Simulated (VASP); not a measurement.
# GeSe (Pnma) in VASP: single point with PBE

Aim: the single point of GeSe with PBE.

Everything below comes from runs of VASP 6.6.1. Logs are shortened: lines on timing, memory, paths and dates and some standing lists are left out, and cuts for length are marked.

## Step 1: The cell of the first run

It takes space group Pnma (No. 62, orthorhombic). Conventional cell: a = 11.010 Å, b = 3.804 Å, c = 4.536 Å, α = 90.00°, β = 90.00°, γ = 90.00°. Within 3.6 Å of Ge (site symmetry m) lie 6 Se at 2.56 to 3.51 Å and 2 Ge at 3.51 Å. Se (site symmetry m) has 6 Ge at 2.56 to 3.51 Å and 8 Se at 3.71 to 3.80 Å within 3.9 Å.

## Step 2: Single point, PBE

INCAR reads:

```
PREC = Accurate
ENCUT = 500
EDIFF = 1E-6
ISMEAR = 0
SIGMA = 0.01
LREAL = False
LASPH = True
NELM = 120
ALGO = Normal
ISIF = 2
LWAVE = False
LCHARG = False
GGA = PE
NBANDS = 50
GGA_COMPAT = False
```

KPOINTS reads:

```
regular mesh
0
Gamma
  2 6 6
```

POSCAR reads:

```
GeSe
1.0
   11.0103035780      0.0000000000      0.0000000000
    0.0000000000      3.8043313699      0.0000000000
    0.0000000000      0.0000000000      4.5363775434
Ge Se
4 4
Direct
    0.1254375687      0.7500000000      0.8860310502
    0.6254375687      0.7500000000      0.6139689498
    0.3745624313      0.2500000000      0.3860310502
    0.8745624313      0.2500000000      0.1139689498
    0.8516134880      0.7500000000      0.4877997498
    0.3516134880      0.7500000000      0.0122002502
    0.6483865120      0.2500000000      0.9877997498
    0.1483865120      0.2500000000      0.5122002502
```

Potentials or basis: VASP PAW PBE potentials, release 64 (Ge_d, Se).

On the command line:

```
cat potpaw_PBE.64/Ge_d/POTCAR potpaw_PBE.64/Se/POTCAR > POTCAR
mpirun -np 1 vasp_std > vasp.out
```

OUTCAR:

```text
PREC = Accurate
   ENCUT = 500
   EDIFF = 1E-6
   ISMEAR = 0
   LREAL = False
   LASPH = True
   NELM = 120
   ISIF = 2
   GGA = PE

 ion  position               nearest neighbor table
   1  0.125  0.750  0.886-   6 2.56   8 2.56   8 2.56
   2  0.625  0.750  0.614-   5 2.56   7 2.56   7 2.56
   3  0.375  0.250  0.386-   8 2.56   6 2.56   6 2.56
   4  0.875  0.250  0.114-   7 2.56   5 2.56   5 2.56
   5  0.852  0.750  0.488-   2 2.56   4 2.56   4 2.56
   6  0.352  0.750  0.012-   1 2.56   3 2.56   3 2.56
   7  0.648  0.250  0.988-   4 2.56   2 2.56   2 2.56
   8  0.148  0.250  0.512-   3 2.56   1 2.56   1 2.56

  LATTYP: Found a simple orthorhombic cell.
 ALAT       =     3.8043313699
 B/A-ratio  =     1.1924243980
 C/A-ratio  =     2.8941494595

  Lattice vectors:

 A1 = (   0.0000000000,   3.8043313699,   0.0000000000)
 A2 = (   0.0000000000,   0.0000000000,   4.5363775434)
 A3 = (  11.0103035780,   0.0000000000,   0.0000000000)

Analysis of symmetry for initial positions (statically):
=====================================================================
 Subroutine PRICEL returns:
 Original cell was already a primitive cell.

 Routine SETGRP: Setting up the symmetry group for a
 simple orthorhombic supercell.

 Subroutine GETGRP returns: Found  8 space group operations
 (whereof  2 operations were pure point group operations)
 out of a pool of  8 trial point group operations.

The static configuration has the point symmetry S_2 .
 The point group associated with its full space group is D_2h.

Analysis of symmetry for dynamics (positions and initial velocities):
=====================================================================
 Subroutine PRICEL returns:
 Original cell was already a primitive cell.

 Routine SETGRP: Setting up the symmetry group for a
 simple orthorhombic supercell.

 Subroutine GETGRP returns: Found  8 space group operations
 (whereof  2 operations were pure point group operations)
 out of a pool of  8 trial point group operations.

The dynamic configuration has the point symmetry S_2 .
 The point group associated with its full space group is D_2h.

 Subroutine INISYM returns: Found  8 space group operations
 (whereof  2 operations are pure point group operations),
[... 108 lines left out ...]
   EDIFF  = 0.1E-05   stopping-criterion for ELM
   LREAL  =      F    real-space projection
   EDIFFG = 0.1E-04   stopping-criterion for IOM
   NSW    =      0    number of steps for IOM
   IBRION =     -1    ionic relax: 0-MD 1-quasi-New 2-CG
   NFREE  =      0    steps in history (QN), initial steepest desc. (CG)
   ISIF   =      2    stress and relaxation
   ISYM   =      2    0-nonsym 1-usesym 2-fastsym
   POTIM  = 0.5000    time-step for ionic-motion
   TEBEG  =    0.0;   TEEND  =   0.0 temperature during run
   PSTRESS=    0.0 pullay stress
   NELECT =      80.0000    total number of electrons
   NUPDOWN=      -1.0000    fix difference up-down
   EMIN   =  10.00;   EMAX   =-10.00  energy-range for DOS
   EFERMI =   0.00;   METHOD = LEGACY
   ISMEAR =     0;   SIGMA  =   0.01  broadening in eV -4-tet -1-fermi 0-gaus
   EFERMI_NEDOS =   21; number of points for ismear=-14 and -15
   IALGO  =     38    algorithm
   IMIX   =      4    mixing-type and parameters
     AMIX     =   0.40;   BMIX     =  1.00
     AMIX_MAG =   1.60;   BMIX_MAG =  1.00
  volume/ion in A,a.u.               =      23.75       160.29
  Fermi-wavevector in a.u.,A,eV,Ry     =   1.226994  2.318683 20.483776  1.505515
  Thomas-Fermi vector in A             =   2.361974
   LORBIT       =      0    0 simple, 1 ext, 2 COOP (PROOUT), +10 PAW based schemes
   GGA     = PE    functional components
   LHFCALC =     F    Hartree Fock is set to
   AEXX    =    0.0000 exact exchange contribution
   IVDW    =     0    specifies the selected vdW correction
   LEPSILON=     F    determine dielectric tensor
   LRPA    =     F    only Hartree local field effects (RPA)
 non-spin polarized calculation
 Gauss-broadening in eV      SIGMA  =   0.01
  energy-cutoff  :      500.00
  volume of cell :      190.01
 maximum number of plane-waves:      4856
   NGX = 41   NGY = 13   NGZ = 17

 number of electron      79.9999998 magnetization

 Free energy of the ion-electron system (eV)
  ---------------------------------------------------
  ext. energy  EPLUGINS =         0.00000000
  ---------------------------------------------------
  free energy    TOTEN  =       -33.79670353 eV

  energy without entropy =      -33.79670353  energy(sigma->0) =      -33.79670353

 E-fermi :   4.1250     XC(G=0):  -9.7417

 val. band max:        4.0589195905   @ k =   0.0000   0.0000   0.0000
 cond. band min:       4.8753908160   @ k =   0.0000   0.0000   0.0000
 fundamental gap:      0.8164712255
 Fermi energy:         4.1250154779

 k-point     1 :       0.0000    0.0000    0.0000
  band No.  band energies     occupation
      1     -20.4805      2.00000
      2     -20.4785      2.00000
      3     -20.4759      2.00000
      4     -20.4753      2.00000
      5     -20.4749      2.00000
      6     -20.4743      2.00000
[... 1261 lines left out ...]
     49       9.5662      0.00000
     50       9.5662      0.00000

 [... further k-points ...]

------------------------ aborting loop because EDIFF is reached ----------------------------------------

  FORCE on cell =-STRESS in cart. coord.  units (eV):
  Direction    XX          YY          ZZ          XY          YZ          ZX
  --------------------------------------------------------------------------------------
  -------------------------------------------------------------------------------------
  Total        2.6620433      3.0798506      2.4123173      0.0000000     -0.0000000      0.0000000
  in kB       22.4459956     25.9688913     20.3403391      0.0000000     -0.0000000      0.0000000
  external PRESSURE =      22.9184087 kB  Pullay stress =       0.0000000 kB

 VOLUME and BASIS-vectors are now :
 -----------------------------------------------------------------------------
  energy-cutoff  :      500.00
  volume of cell :      190.01
      direct lattice vectors                 reciprocal lattice vectors
    11.010303578  0.000000000  0.000000000     0.090824017  0.000000000  0.000000000
     0.000000000  3.804331370  0.000000000     0.000000000  0.262858280  0.000000000
     0.000000000  0.000000000  4.536377543     0.000000000  0.000000000  0.220440206

 POSITION                                       TOTAL-FORCE (eV/Angst)
 -----------------------------------------------------------------------------------
      1.38111      2.85325      4.01937        -0.213358      0.000000      0.189972
      6.88626      2.85325      2.78519        -0.213358     -0.000000     -0.189972
      4.12405      0.95108      1.75118         0.213358      0.000000      0.189972
      9.62920      0.95108      0.51701         0.213358     -0.000000     -0.189972
      9.37652      2.85325      2.21284         0.139835     -0.000000      0.196369
      3.87137      2.85325      0.05534         0.139835     -0.000000     -0.196369
      7.13893      0.95108      4.48103        -0.139835     -0.000000      0.196369
      1.63378      0.95108      2.32353        -0.139835     -0.000000     -0.196369
 -----------------------------------------------------------------------------------
    total drift:                               -0.000000     -0.000000     -0.000000

  FREE ENERGIE OF THE ION-ELECTRON SYSTEM (eV)
  ---------------------------------------------------
  free  energy   TOTEN  =       -33.7967035320 eV

  energy  without entropy=      -33.7967035320  energy(sigma->0) =      -33.79670353
```

stdout:

```text
POSCAR found type information on POSCAR GeSe
 POSCAR found :  2 types and       8 ions
 scaLAPACK will be used
 LDA part: xc-table for (Slater+PW92), standard interpolation
 POSCAR, INCAR and KPOINTS ok, starting setup
 FFT: planning ... GRIDC
 FFT: planning ... GRID_SOFT
 FFT: planning ... GRID
 WAVECAR not read
 entering main loop
```

Run time: 6.2 min. Hardware: 1 thread of Oxide Virtual Turin-like, shared host; peak memory 0.35 GiB.

What came out:

| Property | Result |
| --- | --- |
| Free energy | -33.7967 eV |
| Pressure | 2.3 GPa |
| Largest force | 0.286 eV/Å |
| Band gap on the k mesh | 0.82 eV |

Forces in eV/Å, atoms in the order of the input:
```
Ge  -0.213  0.000  0.190
Ge  -0.213  0.000 -0.190
Ge   0.213  0.000  0.190
Ge   0.213  0.000 -0.190
Se   0.140  0.000  0.196
Se   0.140  0.000 -0.196
Se  -0.140  0.000  0.196
Se  -0.140  0.000 -0.196
```

Levels at points of the mesh, in eV from the valence-band top:
```tsv
k point	band 36	band 37	band 38	band 39	band 40	band 41	band 42	band 43	band 44	band 45
(0.00, 0.00, 0.00)	-1.89	-1.39	-0.98	-0.85	0.00	0.82	2.43	2.55	2.62	2.92
(0.50, 0.00, 0.00)	-1.98	-1.63	-1.63	-0.40	-0.40	2.20	2.20	2.36	2.36	3.34
(0.00, 0.50, 0.00)	-2.07	-1.57	-1.57	-1.26	-1.26	1.09	1.09	1.32	1.32	2.01
(0.50, 0.50, 0.00)	-2.35	-1.62	-1.62	-1.62	-1.62	1.49	1.49	1.49	1.49	2.19
(0.00, 0.00, 0.50)	-1.52	-1.00	-1.00	-0.39	-0.39	1.37	1.37	2.10	2.10	2.52
(0.50, 0.00, 0.50)	-1.96	-0.69	-0.69	-0.46	-0.46	1.41	1.41	1.97	1.97	2.62
(0.00, 0.50, 0.50)	-3.45	-1.99	-1.99	-1.46	-1.46	2.90	2.90	3.11	3.11	4.72
(0.50, 0.50, 0.50)	-3.96	-1.41	-1.41	-1.41	-1.41	2.58	2.58	2.58	2.58	4.67
```
